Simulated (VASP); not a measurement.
# FeNiO4 (P-1) in VASP: single point with r2SCAN

Aim: the single point of FeNiO4 with r2SCAN.

Everything below comes from runs of VASP 6.6.1. Logs are shortened: lines on timing, memory, paths and dates and some standing lists are left out, and cuts for length are marked.

## Step 1: The cell of the first run

The typed cell holds 12 atoms: a = 4.515 Å, b = 5.609 Å, c = 4.689 Å, α = 91.64°, β = 92.39°, γ = 82.93°.

## Step 2: Single point, r2SCAN

Contents of POSCAR:

```
FeNiO4
1.0
    4.5151363400      0.0000000000      0.0000000000
    0.6903107700      5.5659363300      0.0000000000
   -0.1955504200     -0.1109791200      4.6838075100
Ni Fe O
2 2 8
Direct
    0.0210900000      0.1734600000      0.2540100000
    0.9789100000      0.8265400000      0.7459900000
    0.4956000000      0.6596000000      0.2456000000
    0.5044000000      0.3404000000      0.7544000000
    0.2510000000      0.3543000000      0.4260000000
    0.7490000000      0.6457000000      0.5740000000
    0.2170000000      0.8825000000      0.4300000000
    0.7830000000      0.1175000000      0.5700000000
    0.7340000000      0.3803000000      0.0960000000
    0.2660000000      0.6197000000      0.9040000000
    0.7830000000      0.9075000000      0.0530000000
    0.2170000000      0.0925000000      0.9470000000
```

Contents of INCAR.step1:

```
  PREC = Accurate
  ENCUT = 520
  ISMEAR = -5
  SIGMA = 0.0192
  LREAL = False
  LASPH = True
  NELM = 100
  LMAXMIX = 4
  NBANDS = 54
  GGA = PE
  ALGO = Normal
  EDIFF = 1E-4
  LWAVE = True
  LCHARG = False
```

Contents of INCAR.step2:

```
  PREC = Accurate
  ENCUT = 520
  EDIFF = 1E-6
  ISMEAR = -1
  SIGMA = 0.0192
  LREAL = False
  LASPH = True
  NELM = 100
  ALGO = Normal
  ISIF = 2
  LWAVE = False
  LCHARG = False
  LMAXMIX = 4
  METAGGA = R2SCAN
  LMIXTAU = True
  LORBIT = 10
  NBANDS = 54
  ISTART = 1
```

Contents of KPOINTS:

```
Automatic mesh
0
Gamma
  4 3 4
  0 0.5 0.5
```

Potentials or basis: VASP PAW PBE potentials, release 64 (Ni, Fe, O).

Started as:

```sh
$ cat potpaw_PBE.64/Ni/POTCAR potpaw_PBE.64/Fe/POTCAR potpaw_PBE.64/O/POTCAR > POTCAR
$ cp INCAR.step1 INCAR
$ mpirun -np 1 vasp_std > vasp.out
$ cp INCAR.step2 INCAR
$ mpirun -np 1 vasp_std > vasp.out
```

OUTCAR:

```text
PREC = Accurate
   ENCUT = 520
   EDIFF = 1E-6
   ISMEAR = -1
   LREAL = False
   LASPH = True
   NELM = 100
   ISIF = 2
   METAGGA = R2SCAN
   LORBIT = 10
   ISTART = 1

 ion  position               nearest neighbor table
   1  0.021  0.173  0.254-   5 1.70  12 1.74   9 1.78   8 1.92   7 1.95  11 2.12   2 3.05
   2  0.979  0.827  0.746-   6 1.70  11 1.74  10 1.78   7 1.92   8 1.95  12 2.12   1 3.05
   3  0.496  0.660  0.246-   6 1.88   7 1.88  10 1.89   9 1.92  11 2.25   5 2.34   4 2.88   4 3.02

   4  0.504  0.340  0.754-   5 1.88   8 1.88   9 1.89  10 1.92  12 2.25   6 2.34   3 2.88   3 3.02

   5  0.251  0.354  0.426-   1 1.70   4 1.88   3 2.34
   6  0.749  0.646  0.574-   2 1.70   3 1.88   4 2.34
   7  0.217  0.883  0.430-   3 1.88   2 1.92   1 1.95
   8  0.783  0.117  0.570-   4 1.88   1 1.92   2 1.95
   9  0.734  0.380  0.096-   1 1.78   4 1.89   3 1.92
  10  0.266  0.620  0.904-   2 1.78   3 1.89   4 1.92
  11  0.783  0.907  0.053-   2 1.74   1 2.12   3 2.25
  12  0.217  0.093  0.947-   1 1.74   2 2.12   4 2.25

  LATTYP: Found a triclinic cell.
 ALAT       =     4.5151363400
 B/A-ratio  =     1.4957331203
 C/A-ratio  =     1.0385514363
 COS(alpha) =     0.0041127499
 COS(beta)  =     0.0417022871
 COS(gamma) =     0.5663522820

  Lattice vectors:

 A1 = (   4.5151363400,   0.0000000000,   0.0000000000)
 A2 = (   3.8248255700,  -5.5659363300,   0.0000000000)
 A3 = (   0.1955504200,   0.1109791200,  -4.6838075100)

Analysis of symmetry for initial positions (statically):
=====================================================================
 Subroutine PRICEL returns:
 Original cell was already a primitive cell.

 Routine SETGRP: Setting up the symmetry group for a
 triclinic supercell.

 Subroutine GETGRP returns: Found  2 space group operations
 (whereof  2 operations were pure point group operations)
 out of a pool of  2 trial point group operations.

The static configuration has the point symmetry S_2 .

Analysis of symmetry for dynamics (positions and initial velocities):
=====================================================================
 Subroutine PRICEL returns:
 Original cell was already a primitive cell.

 Routine SETGRP: Setting up the symmetry group for a
 triclinic supercell.

 Subroutine GETGRP returns: Found  2 space group operations
[... 144 lines left out ...]
  Fermi-wavevector in a.u.,A,eV,Ry     =   1.462958  2.764590 29.119819  2.140246
  Thomas-Fermi vector in A             =   2.579110
   LORBIT       =     10    0 simple, 1 ext, 2 COOP (PROOUT), +10 PAW based schemes
   METAGGA = R2SCAN    functional components
   LHFCALC =     F    Hartree Fock is set to
   AEXX    =    0.0000 exact exchange contribution
   IVDW    =     0    specifies the selected vdW correction
   LEPSILON=     F    determine dielectric tensor
   LRPA    =     F    only Hartree local field effects (RPA)
 non-spin polarized calculation
  energy-cutoff  :      520.00
  volume of cell :      117.71
 maximum number of plane-waves:      3186
 NGX is ok and might be reduce to    36
   NGX = 17   NGY = 21   NGZ = 17

 number of electron      84.0000019 magnetization

 Free energy of the ion-electron system (eV)
  ---------------------------------------------------
  ext. energy  EPLUGINS =         0.00000000
  ---------------------------------------------------
  free energy    TOTEN  =      -107.13636090 eV

  energy without entropy =     -107.11643667  energy(sigma->0) =     -107.12639878

 E-fermi :   3.0655     XC(G=0): -12.2469

 val. band max:        3.0634475527   @ k =   0.0000  -0.1667   0.1250
 cond. band min:       3.0722878166   @ k =   0.5000   0.1667   0.3750
 fundamental gap:      0.0088402638
 Fermi energy:         3.0654681381

 k-point     1 :       0.0000    0.1667    0.1250
  band No.  band energies     occupation
      1     -17.4245      2.00000
      2     -16.3908      2.00000
      3     -16.1093      2.00000
      4     -15.8610      2.00000
      5     -15.7763      2.00000
      6     -15.4941      2.00000
[... 1357 lines left out ...]
     53      12.9392      0.00000
     54      14.4320      0.00000

------------------------ aborting loop because EDIFF is reached ----------------------------------------

  FORCE on cell =-STRESS in cart. coord.  units (eV):
  Direction    XX          YY          ZZ          XY          YZ          ZX
  --------------------------------------------------------------------------------------
  -------------------------------------------------------------------------------------
  Total      -10.7589758    -10.1423893     -8.0052990     -4.4078541      1.2210178      0.4936680
  in kB     -146.4446027   -138.0520044   -108.9632369    -59.9970156     16.6197483      6.7195076
  external PRESSURE =    -131.1532813 kB  Pullay stress =       0.0000000 kB

 VOLUME and BASIS-vectors are now :
 -----------------------------------------------------------------------------
  energy-cutoff  :      520.00
  volume of cell :      117.71
      direct lattice vectors                 reciprocal lattice vectors
     4.515136340  0.000000000  0.000000000     0.221477254 -0.027468538  0.008595899
     0.690310770  5.565936330  0.000000000     0.000000000  0.179664290  0.004257003
    -0.195550420 -0.110979120  4.683807510     0.000000000  0.000000000  0.213501515

 POSITION                                       TOTAL-FORCE (eV/Angst)
 -----------------------------------------------------------------------------------
      0.16529      0.93728      1.18973        -2.099090     -4.007971      0.571042
      4.84460      4.51768      3.49407         2.099090      4.007971     -0.571042
      2.64500      3.64404      1.15034         0.674278      0.793974      0.895310
      2.36489      1.81092      3.53346        -0.674278     -0.793974     -0.895310
      1.29457      1.92473      1.99530         2.821591      2.852740      1.814885
      3.71532      3.53022      2.68851        -2.821591     -2.852740     -1.814885
      1.50490      4.86422      2.01404         1.316518     -0.939278     -1.222084
      3.50500      0.59074      2.66977        -1.316518      0.939278      1.222084
      3.55786      2.10607      0.44965        -1.685469      1.795834     -1.349881
      1.45203      3.34889      4.23416         1.685469     -1.795834      1.349881
      4.15144      5.04521      0.24824        -2.008361     -0.732577      1.840227
      0.85845      0.40975      4.43557         2.008361      0.732577     -1.840227
 -----------------------------------------------------------------------------------
    total drift:                                0.000000      0.000000      0.000000

  FREE ENERGIE OF THE ION-ELECTRON SYSTEM (eV)
  ---------------------------------------------------
  free  energy   TOTEN  =      -107.1363608991 eV

  energy  without entropy=     -107.1164366702  energy(sigma->0) =     -107.12639878

 total charge

# of ion       s       p       d       tot
------------------------------------------
    1        0.529   0.847   8.215   9.590
    2        0.529   0.847   8.215   9.590
    3        0.366   0.564   6.076   7.006
    4        0.366   0.564   6.076   7.006
    5        1.586   3.370   0.000   4.956
    6        1.586   3.370   0.000   4.956
    7        1.590   3.346   0.000   4.936
    8        1.590   3.346   0.000   4.936
    9        1.581   3.406   0.000   4.987
   10        1.581   3.406   0.000   4.987
   11        1.599   3.297   0.000   4.896
   12        1.599   3.297   0.000   4.896
--------------------------------------------------
tot         14.500  29.660  28.582  72.743
```

OUTCAR.step1:

```text
PREC = Accurate
   ENCUT = 520
   ISMEAR = -5
   LREAL = False
   LASPH = True
   NELM = 100
[... 1634 lines left out ...]
      1.45203      3.34889      4.23416         1.749285     -1.827736      1.341998
      4.15144      5.04521      0.24824        -2.028820     -0.701041      1.820935
      0.85845      0.40975      4.43557         2.028820      0.701041     -1.820935
 -----------------------------------------------------------------------------------
    total drift:                                0.000000      0.000000      0.000000

  FREE ENERGIE OF THE ION-ELECTRON SYSTEM (eV)
  ---------------------------------------------------
  free  energy   TOTEN  =       -73.4760040021 eV

  energy  without entropy=      -73.4760040021  energy(sigma->0) =      -73.47600400
```

Wall time 9.5 min (1 thread of AMD EPYC 9R45 (Zen 5), shared host); peak memory 0.28 GiB.

Results:

| Property | Result |
| --- | --- |
| Free energy | -107.1364 eV |
| Pressure | -13.1 GPa |
| Largest force | 4.560 eV/Å |
| Band gap on the k mesh | zero (bands 42 and 43 overlap by 0.17 eV) |
| Valence electrons inside the program's atomic spheres | Ni 9.59; Fe 7.01; O 4.96, 4.94, 4.99, 4.90 (each value once) |

Forces in eV/Å, atoms in the order of the input:
```
Ni  -2.099 -4.008  0.571
Ni   2.099  4.008 -0.571
Fe   0.674  0.794  0.895
Fe  -0.674 -0.794 -0.895
O    2.822  2.853  1.815
O   -2.822 -2.853 -1.815
O    1.317 -0.939 -1.222
O   -1.317  0.939  1.222
O   -1.685  1.796 -1.350
O    1.685 -1.796  1.350
O   -2.008 -0.733  1.840
O    2.008  0.733 -1.840
```

Stress tensor (GPa, compression positive):
```
-14.64  -6.00   0.67
 -6.00 -13.81   1.66
  0.67   1.66 -10.90
```

Levels at points of the mesh, in eV from the Fermi level:
```tsv
k point	band 39	band 40	band 41	band 42	band 43	band 44	band 45	band 46
(0.00, 0.17, 0.12)	-0.61	-0.38	-0.35	-0.02	0.13	0.16	0.53	0.58
```

Caveat: the k points lie up to 0.38 Å⁻¹ apart; the PAW data sets were made with another functional, which shifts forces and pressure a little; the run has no spin polarisation; semilocal functionals often make such compounds metallic where correlation or magnetic order opens a gap, which also shifts bond lengths; tetrahedron occupations give inexact forces and stress in metals. With open d or f shells a metallic result of r2SCAN can be an artefact of self-interaction; +U or a hybrid may open a gap.
